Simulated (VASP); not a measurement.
# Se (Im-3m) in VASP: a series of runs, part 2 of 2

VASP 6.6.1.

### Step 3. Single point, PBE

Input file INCAR:

```
ALGO = Normal
EDIFF = 1E-6
ENCUT = 520
GGA = PE
ISIF = 2
ISMEAR = -1
LASPH = True
LCHARG = True
LELF = True
LREAL = False
LVHAR = True
LWAVE = False
NBANDS = 9
NELM = 80
PREC = Accurate
SIGMA = 0.1
```

Input file KPOINTS:

```
k-points
0
Gamma
  16 16 16
```

Input file POSCAR:

```
Se
1.0
   -1.7091283466      1.7091283466      1.7091283466
    1.7091283466     -1.7091283466      1.7091283466
    1.7091283466      1.7091283466     -1.7091283466
Se
1
Direct
    0.0000000000      0.0000000000      0.0000000000
```

Potentials or basis: VASP PAW PBE potentials, release 64 (Se).

Started as:

```console
$ cat potpaw_PBE.64/Se/POTCAR > POTCAR
$ mpirun -np 1 vasp_std > vasp.out
```

OUTCAR:

```text
EDIFF = 1E-6
   ENCUT = 520
   GGA = PE
   ISIF = 2
   ISMEAR = -1
   LASPH = True
   LREAL = False
   NELM = 80
   PREC = Accurate

 ion  position               nearest neighbor table
   1  0.000  0.000  0.000-

  LATTYP: Found a body centered cubic cell.
 ALAT       =     3.4182566932

  Lattice vectors:

 A1 = (  -1.7091283466,   1.7091283466,   1.7091283466)
 A2 = (   1.7091283466,  -1.7091283466,   1.7091283466)
 A3 = (   1.7091283466,   1.7091283466,  -1.7091283466)

Analysis of symmetry for initial positions (statically):
=====================================================================
 Subroutine PRICEL returns:
 Original cell was already a primitive cell.

 Routine SETGRP: Setting up the symmetry group for a
 body centered cubic supercell.

 Subroutine GETGRP returns: Found 48 space group operations
 (whereof 48 operations were pure point group operations)
 out of a pool of 48 trial point group operations.

The static configuration has the point symmetry O_h .

Analysis of symmetry for dynamics (positions and initial velocities):
=====================================================================
 Subroutine PRICEL returns:
 Original cell was already a primitive cell.

 Routine SETGRP: Setting up the symmetry group for a
 body centered cubic supercell.

 Subroutine GETGRP returns: Found 48 space group operations
 (whereof 48 operations were pure point group operations)
 out of a pool of 48 trial point group operations.

The dynamic configuration has the point symmetry O_h .

 Subroutine INISYM returns: Found 48 space group operations
 (whereof 48 operations are pure point group operations),
 and found     1 'primitive' translations

----------------------------------------------------------------------------------------

                                     Primitive cell

  volume of cell :      19.9703

  direct lattice vectors                    reciprocal lattice vectors
    -1.709128347  1.709128347  1.709128347     0.000000000  0.292546783  0.292546783
     1.709128347 -1.709128347  1.709128347     0.292546783  0.000000000  0.292546783
     1.709128347  1.709128347 -1.709128347     0.292546783  0.292546783  0.000000000

  length of vectors
     2.960297133  2.960297133  2.960297133     0.413723629  0.413723629  0.413723629

  position of ions in fractional coordinates (direct lattice)
     0.000000000  0.000000000  0.000000000

  ion indices of the primitive-cell ions
   primitive index   ion index
                 1           1

----------------------------------------------------------------------------------------

 KPOINTS: k-points

Automatic generation of k-mesh.
 Grid dimensions read from file:
 generate k-points for:   16   16   16

 Generating k-lattice:

  Cartesian coordinates                     Fractional coordinates (reciprocal lattice)
     0.000000000  0.018284174  0.018284174     0.062500000  0.000000000  0.000000000
     0.018284174  0.000000000  0.018284174     0.000000000  0.062500000  0.000000000
     0.018284174  0.018284174  0.000000000     0.000000000  0.000000000  0.062500000

  Length of vectors
     0.025857727  0.025857727  0.025857727

  Shift w.r.t. Gamma in fractional coordinates (k-lattice)
     0.000000000  0.000000000  0.000000000

 Subroutine IBZKPT returns following result:
 ===========================================

 Found    145 irreducible k-points:

 Following reciprocal coordinates:
            Coordinates               Weight
  0.000000  0.000000  0.000000      1.000000
  0.062500  0.000000  0.000000     12.000000
  0.125000  0.000000  0.000000     12.000000
  0.187500  0.000000  0.000000     12.000000
  0.250000  0.000000  0.000000     12.000000
  0.312500  0.000000  0.000000     12.000000
[... 16 lines left out ...]
  0.187500  0.187500  0.000000     24.000000
  0.250000  0.187500 -0.000000     48.000000
 [... further k-points ...]
   k-points           NKPTS =    145   k-points in BZ     NKDIM =    145   number of bands    NBANDS=      9
   number of dos      NEDOS =    301   number of ions     NIONS =      1
   total plane-waves  NPLWV =  13824
   dimension x,y,z NGX =    24 NGY =   24 NGZ =   24
   dimension x,y,z NGXF=    48 NGYF=   48 NGZF=   48
   ions per type =               1
   NGX,Y,Z   is equivalent  to a cutoff of  13.48, 13.48, 13.48 a.u.
   NGXF,Y,Z  is equivalent  to a cutoff of  26.96, 26.96, 26.96 a.u.
 SYSTEM =  unknown system
   PREC   = accura    normal or accurate (medium, high low for compatibility)
   ISTART =      0    job   : 0-new  1-cont  2-samecut
   ICHARG =      2    charge: 1-file 2-atom 10-const
   ISPIN  =      1    spin polarized calculation?
   LNONCOLLINEAR =      F non collinear calculations
   LSORBIT =      F    spin-orbit coupling
   LASPH  =      T    aspherical Exc in radial PAW
   ENCUT  =  520.0 eV  38.22 Ry    6.18 a.u.   5.50  5.50  5.50*2*pi/ulx,y,z
   NELM   =     80;   NELMIN=  2; NELMDL= -5     # of ELM steps
   EDIFF  = 0.1E-05   stopping-criterion for ELM
   LREAL  =      F    real-space projection
   EDIFFG = 0.1E-04   stopping-criterion for IOM
   NSW    =      0    number of steps for IOM
   IBRION =     -1    ionic relax: 0-MD 1-quasi-New 2-CG
   NFREE  =      0    steps in history (QN), initial steepest desc. (CG)
   ISIF   =      2    stress and relaxation
   ISYM   =      2    0-nonsym 1-usesym 2-fastsym
   POTIM  = 0.5000    time-step for ionic-motion
   TEBEG  =    0.0;   TEEND  =   0.0 temperature during run
   PSTRESS=    0.0 pullay stress
   NELECT =       6.0000    total number of electrons
   NUPDOWN=      -1.0000    fix difference up-down
   EMIN   =  10.00;   EMAX   =-10.00  energy-range for DOS
   EFERMI =   0.00;   METHOD = LEGACY
   ISMEAR =    -1;   SIGMA  =   0.10  broadening in eV -4-tet -1-fermi 0-gaus
   EFERMI_NEDOS =   21; number of points for ismear=-14 and -15
   IALGO  =     38    algorithm
   IMIX   =      4    mixing-type and parameters
     AMIX     =   0.40;   BMIX     =  1.00
     AMIX_MAG =   1.60;   BMIX_MAG =  1.00
  volume/ion in A,a.u.               =      19.97       134.77
  Fermi-wavevector in a.u.,A,eV,Ry     =   1.096471  2.072030 16.357593  1.202249
  Thomas-Fermi vector in A             =   2.232814
   LORBIT       =      0    0 simple, 1 ext, 2 COOP (PROOUT), +10 PAW based schemes
   GGA     = PE    functional components
   LHFCALC =     F    Hartree Fock is set to
   AEXX    =    0.0000 exact exchange contribution
   IVDW    =     0    specifies the selected vdW correction
   LEPSILON=     F    determine dielectric tensor
   LRPA    =     F    only Hartree local field effects (RPA)
 non-spin polarized calculation
  energy-cutoff  :      520.00
  volume of cell :       19.97
 maximum number of plane-waves:       555
 NGX is ok and might be reduce to    24

 number of electron       5.9999999 magnetization

 Free energy of the ion-electron system (eV)
  ---------------------------------------------------
  ext. energy  EPLUGINS =         0.00000000
  ---------------------------------------------------
  free energy    TOTEN  =        -2.92074719 eV

  energy without entropy =       -2.89073415  energy(sigma->0) =       -2.90574067

 E-fermi :   5.7478     XC(G=0): -10.6765

 val. band max:        5.7396160964   @ k =  -0.3125   0.3125   0.1250
 cond. band min:       5.7626014134   @ k =   0.5000   0.0000   0.0000
 fundamental gap:      0.0229853171
 Fermi energy:         5.7478446551

 k-point     1 :       0.0000    0.0000    0.0000
  band No.  band energies     occupation
      1     -10.5511      2.00000
      2       8.7797      0.00000
      3       8.7797      0.00000
      4       8.7797      0.00000
      5      17.0981      0.00000
      6      18.1627      0.00000
      7      18.1627      0.00000
      8      18.1627      0.00000
      9      21.2091      0.00000

 k-point     2 :       0.0625    0.0000    0.0000
  band No.  band energies     occupation
      1     -10.4672      2.00000
      2       8.2444      0.00000
      3       8.6011      0.00000
      4       8.7481      0.00000
      5      17.3566      0.00000
      6      17.8003      0.00000
      7      18.1275      0.00000
      8      18.5221      0.00000
      9      20.3783      0.00000
[... 253 lines left out ...]
 k-point    24 :       0.2500    0.1875   -0.0000
  band No.  band energies     occupation
      1      -7.7999      2.00000
      2       1.2276      2.00000
      3       4.2321      2.00000
      4       7.2235      0.00000
      5      14.6320      0.00000
      6      16.4447      0.00000
      7      20.1632      0.00000
      8      21.7699      0.00000
      9      25.3252      0.00000

 [... further k-points ...]

------------------------ aborting loop because EDIFF is reached ----------------------------------------

  FORCE on cell =-STRESS in cart. coord.  units (eV):
  Direction    XX          YY          ZZ          XY          YZ          ZX
  --------------------------------------------------------------------------------------
  -------------------------------------------------------------------------------------
  Total        0.1995773      0.1995773      0.1995773      0.0000000     -0.0000000      0.0000000
  in kB       16.0117068     16.0117068     16.0117068      0.0000000     -0.0000000      0.0000000
  external PRESSURE =      16.0117068 kB  Pullay stress =       0.0000000 kB

 VOLUME and BASIS-vectors are now :
 -----------------------------------------------------------------------------
  energy-cutoff  :      520.00
  volume of cell :       19.97
      direct lattice vectors                 reciprocal lattice vectors
    -1.709128347  1.709128347  1.709128347     0.000000000  0.292546783  0.292546783
     1.709128347 -1.709128347  1.709128347     0.292546783  0.000000000  0.292546783
     1.709128347  1.709128347 -1.709128347     0.292546783  0.292546783  0.000000000

 POSITION                                       TOTAL-FORCE (eV/Angst)
 -----------------------------------------------------------------------------------
      0.00000      0.00000      0.00000         0.000000      0.000000     -0.000000
 -----------------------------------------------------------------------------------
    total drift:                                0.000000      0.000000      0.000000

  FREE ENERGIE OF THE ION-ELECTRON SYSTEM (eV)
  ---------------------------------------------------
  free  energy   TOTEN  =        -2.9207471939 eV

  energy  without entropy=       -2.8907341501  energy(sigma->0) =       -2.90574067
```

stdout:

```text
POSCAR found type information on POSCAR Se
 POSCAR found :  1 types and       1 ions
 scaLAPACK will be used
 LDA part: xc-table for (Slater+PW92), standard interpolation
 POSCAR, INCAR and KPOINTS ok, starting setup
 FFT: planning ... GRIDC
 FFT: planning ... GRID_SOFT
 FFT: planning ... GRID
 WAVECAR not read
 entering main loop
```

Run time: 5.9 s. Hardware: 1 thread of Intel Xeon 8481C, shared host; peak memory 0.15 GiB.

Results:

| Item | Value |
| --- | --- |
| Free energy | -2.9207 eV |
| Pressure | 1.6 GPa |
| Band gap on the k mesh | zero (bands 3 and 4 overlap by 6.88 eV) |

### Step 4. Single point, PBE

Input file INCAR:

```
SYSTEM = Se
PREC = Accurate ; ENCUT = 520
EDIFF = 1E-7 ; ISMEAR = -1
SIGMA = 0.1 ; LREAL = .False.
LASPH = .True. ; NELM = 80
ALGO = Normal ; ISIF = 2
LWAVE = .False. ; LCHARG = .True.
GGA = PE ; LELF = .True.
LVHAR = .True. ; NBANDS = 9
```

Input file KPOINTS:

```
Automatic mesh
0
Gamma
  16 16 16
  0 0 0
```

POSCAR is that of step 3.

Started as:

```console
$ cat potpaw_PBE.64/Se/POTCAR > POTCAR
$ mpirun -np 1 vasp_std > vasp.out
```

It took 6.5 s on 1 thread of Intel Xeon 8481C, shared host; peak memory 0.15 GiB.

The run converged. Its results:

- Free energy: -2.9207 eV
- Pressure: 1.6 GPa
- Band gap on the k mesh: zero (bands 3 and 4 overlap by 6.88 eV)

Levels at points of the mesh, in eV from the Fermi level:
| k point | band 1 | band 2 | band 3 | band 4 | band 5 | band 6 | band 7 |
| --- | --- | --- | --- | --- | --- | --- | --- |
| (0.00, 0.00, 0.00) | -16.30 | 3.03 | 3.03 | 3.03 | 11.35 | 12.41 | 12.41 |
| (0.50, 0.00, 0.00) | -12.78 | -6.79 | 0.01 | 2.16 | 6.91 | 8.30 | 17.46 |
| (0.50, 0.50, 0.50) | -10.34 | -3.31 | -3.31 | -3.31 | 4.00 | 4.00 | 22.76 |

The gap in the log of VASP goes by the Fermi energy; the results here count the filled bands.